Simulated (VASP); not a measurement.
Input of a VASP 6.6.1 run:

File INCAR:

```
PREC     = Accurate       # precision mode
ENCUT    = 520            # plane-wave cutoff, eV
EDIFF    = 1E-7           # SCF threshold, eV
ISMEAR   = -1             # smearing method
SIGMA    = 0.02           # smearing width, eV
LREAL    = Auto         
LASPH    = T              # aspherical terms in the spheres
NELM     = 150            # most SCF steps
ALGO     = Normal         # electronic algorithm
ISIF     = 2              # what is computed and relaxed
LWAVE    = F              # write WAVECAR
LCHARG   = F              # write CHGCAR
ISPIN    = 2              # spin polarisation
MAGMOM   = 0 0 0 0 0 0 0 0 0 0 0 0 0 0 0 0 0 0 0.13 # initial moments
LORBIT   = 11             # projections on sites
GGA      = PE             # functional
IVDW     = 12             # dispersion correction
NBANDS   = 57             # bands
```

File KPOINTS:

```
regular mesh
0
Gamma
  2 2 1
```

POSCAR

```
C
1.0
    7.3980000000      0.0000000000      0.0000000000
   -3.6990000000      6.4068560000      0.0000000000
    0.0000000000      0.0000000000     12.0000000000
C
19
Direct
   -0.0039516051      0.0002341242      0.0803666667
    0.2197999020      0.1064016422      0.0801000000
   -0.0009549425      0.3319100663      0.0717583333
    0.2151092591      0.4403563932      0.0819250000
   -0.0104183866      0.6611042920      0.0782333333
    0.2121405992      0.7745920932      0.0826500000
    0.3249437249     -0.0017481273      0.0822416667
    0.5434956562      0.1124576547      0.0760833333
    0.3247745100      0.3376539132      0.0836250000
    0.5570448348      0.4519377367      0.0782250000
    0.3233146791      0.6637420913      0.1119333333
    0.5597004262      0.7807417554      0.1076666667
    0.6636372423      0.0140006268      0.0827250000
    0.8889702874      0.1160319508      0.0785916667
    0.6587993287      0.3278987385      0.0796833333
    0.8884414198      0.4402783518      0.0756250000
    0.6757399757      0.6693766802      0.0799250000
    0.8936814924      0.7763870454      0.0788000000
    0.4386639745      0.7186364107      0.2198583333
```

Potentials or basis: VASP PAW PBE potentials, release 64 (C).

Command:

```bash
$ cat potpaw_PBE.64/C/POTCAR > POTCAR
$ mpirun -np 1 vasp_std > vasp.out
```

Task: Predict the site moments.

Result: C -0.00, +0.00, +0.02, +0.03, +0.01, -0.01, +0.17 μB.

Task: Predict the net moment.

Result: 0.50 μB per cell.

Task: What does it give for the largest force?

Result: 4.358 eV/Å.

Task: Predict the dispersion energy per atom.

Result: -0.090 eV.

Forces on the atoms (eV/Å):
```
C    1.659  0.078  0.150
C   -3.693  2.314  0.035
C   -0.570  0.933  0.534
C    0.212  0.856  0.409
C    3.787  0.159 -0.285
C    0.038  0.979  0.525
C    0.292 -2.104 -0.382
C    2.674 -0.761  0.894
C    3.190 -1.271 -0.586
C   -0.160 -1.494  0.608
C   -0.884 -0.670 -1.207
C    0.711  1.616 -0.053
C    1.494 -2.033  0.228
C   -1.329 -2.074 -0.463
C    0.557  3.246 -0.965
C   -3.052 -0.969  0.197
C   -2.127 -0.401  0.659
C   -3.269  1.348 -0.319
C    0.469  0.248  0.019
```

Caveat: the k points lie up to 0.49 Å⁻¹ apart.

The PBE+D3(BJ) single point behind this (19 atoms in its input) needed 8 min of wall time on one MPI rank of Intel Xeon Platinum 8375C (Ice Lake). The host was shared with other jobs.
